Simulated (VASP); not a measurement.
# Bi (R-3m) in VASP: single point with PBEsol

Aim: the single point of Bi with PBEsol.

All numbers are computed with VASP 6.6.1; they aren't measurements. Logs are shortened: lines on timing, memory, paths and dates and some standing lists are left out, and cuts for length are marked.

**1. The cell of the first run**

Symmetry: R-3m, No. 166, trigonal system. Conventional cell: a = 3.894 Å, b = 3.894 Å, c = 7.544 Å, α = 90.00°, β = 90.00°, γ = 120.00°. Bi (site symmetry -3m) has 12 Bi at 3.37 to 3.89 Å within 4.4 Å.

**2. Single point, PBEsol**

INCAR

```
PREC = Accurate ; ENCUT = 500
EDIFF = 1E-6 ; ISMEAR = 0
SIGMA = 0.1 ; LREAL = False
LASPH = True ; NELM = 120
ALGO = Normal ; ISIF = 2
LWAVE = False ; LCHARG = False
GGA = PS ; NBANDS = 14
GGA_COMPAT = False
```

KPOINTS

```
regular mesh
0
Gamma
  6 6 6
```

POSCAR

```
Bi
1.0
    1.9472196379      1.1242277822      2.5145014603
   -1.9472196379      1.1242277822      2.5145014603
    0.0000000000     -2.2484555642      2.5145014603
Bi
1
Direct
    0.0000000000      0.0000000000      0.0000000000
```

Potentials or basis: VASP PAW PBE potentials, release 64 (Bi_d).

On the command line:

```bash
> cat potpaw_PBE.64/Bi_d/POTCAR > POTCAR
> mpirun -np 1 vasp_std > vasp.out
```

OUTCAR:

```text
PREC = Accurate
   ENCUT = 500
   EDIFF = 1E-6
   ISMEAR = 0
   LREAL = False
   LASPH = True
   NELM = 120
   ISIF = 2
   GGA = PS

 ion  position               nearest neighbor table
   1  0.000  0.000  0.000-

  LATTYP: Found a trigonal (rhomboedric) cell.
 ALAT       =     3.3731691357
 COS(alpha) =     0.3335253405

  Lattice vectors:

 A1 = (   1.9472196379,   1.1242277822,   2.5145014603)
 A2 = (  -1.9472196379,   1.1242277822,   2.5145014603)
 A3 = (   0.0000000000,  -2.2484555642,   2.5145014603)

Analysis of symmetry for initial positions (statically):
=====================================================================
 Subroutine PRICEL returns:
 Original cell was already a primitive cell.

 Routine SETGRP: Setting up the symmetry group for a
 trigonal (rhombohedral) supercell.

 Subroutine GETGRP returns: Found 12 space group operations
 (whereof 12 operations were pure point group operations)
 out of a pool of 12 trial point group operations.

The static configuration has the point symmetry D_3d.

Analysis of symmetry for dynamics (positions and initial velocities):
=====================================================================
 Subroutine PRICEL returns:
 Original cell was already a primitive cell.

 Routine SETGRP: Setting up the symmetry group for a
 trigonal (rhombohedral) supercell.

 Subroutine GETGRP returns: Found 12 space group operations
 (whereof 12 operations were pure point group operations)
 out of a pool of 12 trial point group operations.

The dynamic configuration has the point symmetry D_3d.

 Subroutine INISYM returns: Found 12 space group operations
 (whereof 12 operations are pure point group operations),
 and found     1 'primitive' translations

----------------------------------------------------------------------------------------

                                     Primitive cell

  volume of cell :      33.0272

  direct lattice vectors                    reciprocal lattice vectors
     1.947219638  1.124227782  2.514501460     0.256776375  0.148249909  0.132564382
    -1.947219638  1.124227782  2.514501460    -0.256776375  0.148249909  0.132564382
     0.000000000 -2.248455564  2.514501460     0.000000000 -0.296499818  0.132564382

  length of vectors
     3.373169136  3.373169136  3.373169136     0.324785249  0.324785249  0.324785249

  position of ions in fractional coordinates (direct lattice)
     0.000000000  0.000000000  0.000000000

  ion indices of the primitive-cell ions
   primitive index   ion index
                 1           1

[... 77 lines left out ...]
   ISIF   =      2    stress and relaxation
   ISYM   =      2    0-nonsym 1-usesym 2-fastsym
   POTIM  = 0.5000    time-step for ionic-motion
   TEBEG  =    0.0;   TEEND  =   0.0 temperature during run
   PSTRESS=    0.0 pullay stress
   NELECT =      15.0000    total number of electrons
   NUPDOWN=      -1.0000    fix difference up-down
   EMIN   =  10.00;   EMAX   =-10.00  energy-range for DOS
   EFERMI =   0.00;   METHOD = LEGACY
   ISMEAR =     0;   SIGMA  =   0.10  broadening in eV -4-tet -1-fermi 0-gaus
   EFERMI_NEDOS =   21; number of points for ismear=-14 and -15
   IALGO  =     38    algorithm
   IMIX   =      4    mixing-type and parameters
     AMIX     =   0.40;   BMIX     =  1.00
     AMIX_MAG =   1.60;   BMIX_MAG =  1.00
  volume/ion in A,a.u.               =      33.03       222.88
  Fermi-wavevector in a.u.,A,eV,Ry     =   1.258388  2.378008 21.545363  1.583540
  Thomas-Fermi vector in A             =   2.392000
   LORBIT       =      0    0 simple, 1 ext, 2 COOP (PROOUT), +10 PAW based schemes
   GGA     = PS    functional components
   LHFCALC =     F    Hartree Fock is set to
   AEXX    =    0.0000 exact exchange contribution
   IVDW    =     0    specifies the selected vdW correction
   LEPSILON=     F    determine dielectric tensor
   LRPA    =     F    only Hartree local field effects (RPA)
 non-spin polarized calculation
 Gauss-broadening in eV      SIGMA  =   0.10
  energy-cutoff  :      500.00
  volume of cell :       33.03
 maximum number of plane-waves:       873
 NGX is ok and might be reduce to    28
   NGX = 13   NGY = 13   NGZ = 13

 number of electron      14.9999998 magnetization

 Free energy of the ion-electron system (eV)
  ---------------------------------------------------
  ext. energy  EPLUGINS =         0.00000000
  ---------------------------------------------------
  free energy    TOTEN  =        -4.15670924 eV

  energy without entropy =       -4.15606536  energy(sigma->0) =       -4.15638730

 E-fermi :   6.8858     XC(G=0): -10.1240

 val. band max:        6.7491772658   @ k =  -0.1667   0.5000   0.1667
 cond. band min:       7.0138837342   @ k =   0.5000   0.5000   0.3333
 fundamental gap:      0.2647064683
 Fermi energy:         6.8857545333

 k-point     1 :       0.0000    0.0000    0.0000
  band No.  band energies     occupation
      1     -15.9471      2.00000
      2     -15.9471      2.00000
      3     -15.8097      2.00000
      4     -15.7642      2.00000
      5     -15.7642      2.00000
      6      -6.2408      2.00000
      7      10.6049      0.00000
      8      10.6049      0.00000
      9      12.0985      0.00000
     10      14.2824      0.00000
     11      16.0812      0.00000
     12      16.0812      0.00000
     13      18.8285      0.00000
     14      20.4204      0.00000
[... 377 lines left out ...]
      1     -15.8995      2.00000
      2     -15.8577      2.00000
      3     -15.7828      2.00000
      4     -15.7712      2.00000
      5     -15.7040      2.00000
      6      -2.5946      2.00000
      7       3.5806      2.00000
      8       5.4017      2.00000
      9       7.1687      0.00006
     10      12.6713      0.00000
     11      17.0951      0.00000
     12      18.0024      0.00000
     13      22.5730      0.00000
     14      23.4247      0.00000

 [... further k-points ...]
[... 5 lines left out ...]
  --------------------------------------------------------------------------------------
  -------------------------------------------------------------------------------------
  Total       -0.4209536     -0.4209536     -0.9171982      0.0000000     -0.0000000      0.0000000
  in kB      -20.4207848    -20.4207848    -44.4939925      0.0000000     -0.0000000      0.0000000
  external PRESSURE =     -28.4451874 kB  Pullay stress =       0.0000000 kB

 VOLUME and BASIS-vectors are now :
 -----------------------------------------------------------------------------
  energy-cutoff  :      500.00
  volume of cell :       33.03
      direct lattice vectors                 reciprocal lattice vectors
     1.947219638  1.124227782  2.514501460     0.256776375  0.148249909  0.132564382
    -1.947219638  1.124227782  2.514501460    -0.256776375  0.148249909  0.132564382
     0.000000000 -2.248455564  2.514501460     0.000000000 -0.296499818  0.132564382

 POSITION                                       TOTAL-FORCE (eV/Angst)
 -----------------------------------------------------------------------------------
      0.00000      0.00000      0.00000         0.000000      0.000000      0.000000
 -----------------------------------------------------------------------------------
    total drift:                               -0.000000      0.000000     -0.000000

  FREE ENERGIE OF THE ION-ELECTRON SYSTEM (eV)
  ---------------------------------------------------
  free  energy   TOTEN  =        -4.1567092427 eV

  energy  without entropy=       -4.1560653625  energy(sigma->0) =       -4.15638730
```

OSZICAR:

```text
N       E                     dE             d eps       ncg     rms          rms(c)
DAV:   1     0.111796200160E+03    0.11180E+03   -0.75893E+03   910   0.116E+03
DAV:   2     0.222975239895E+01   -0.10957E+03   -0.10628E+03   980   0.327E+02
DAV:   3    -0.401128852842E+01   -0.62410E+01   -0.62207E+01  1130   0.778E+01
DAV:   4    -0.415812259906E+01   -0.14683E+00   -0.14681E+00  1096   0.130E+01
DAV:   5    -0.416432664391E+01   -0.62040E-02   -0.62039E-02  1290   0.243E+00    0.459E-01
DAV:   6    -0.415811605601E+01    0.62106E-02   -0.92906E-03  1146   0.134E+00    0.262E-01
DAV:   7    -0.415672244669E+01    0.13936E-02   -0.54467E-03  1160   0.986E-01    0.823E-02
DAV:   8    -0.415671000299E+01    0.12444E-04   -0.46449E-04  1166   0.323E-01    0.942E-03
DAV:   9    -0.415670925526E+01    0.74773E-06   -0.12655E-05  1230   0.476E-02    0.411E-03
DAV:  10    -0.415670924274E+01    0.12518E-07   -0.88502E-07   820   0.113E-02
   1 F= -.41567092E+01 E0= -.41563873E+01  d E =-.643880E-03
```

It took 10 s on 1 thread of Intel Xeon (Emerald Rapids), shared host; peak memory 0.16 GiB.

What came out:

```
Free energy            : -4.1567 eV
Pressure               : -2.8 GPa
Band gap on the k mesh : zero (an odd number of electrons rules out a gap without spin polarisation)
```

Stress tensor (GPa, compression positive):
```
-2.04  0.00  0.00
 0.00 -2.04  0.00
 0.00  0.00 -4.45
```

Caveat: the PAW data sets were made with another functional, which shifts forces and pressure a little; spin-orbit coupling is left out, which moves the levels of the heavy elements.

The gap in the log of VASP goes by the Fermi energy; the results here count the filled bands.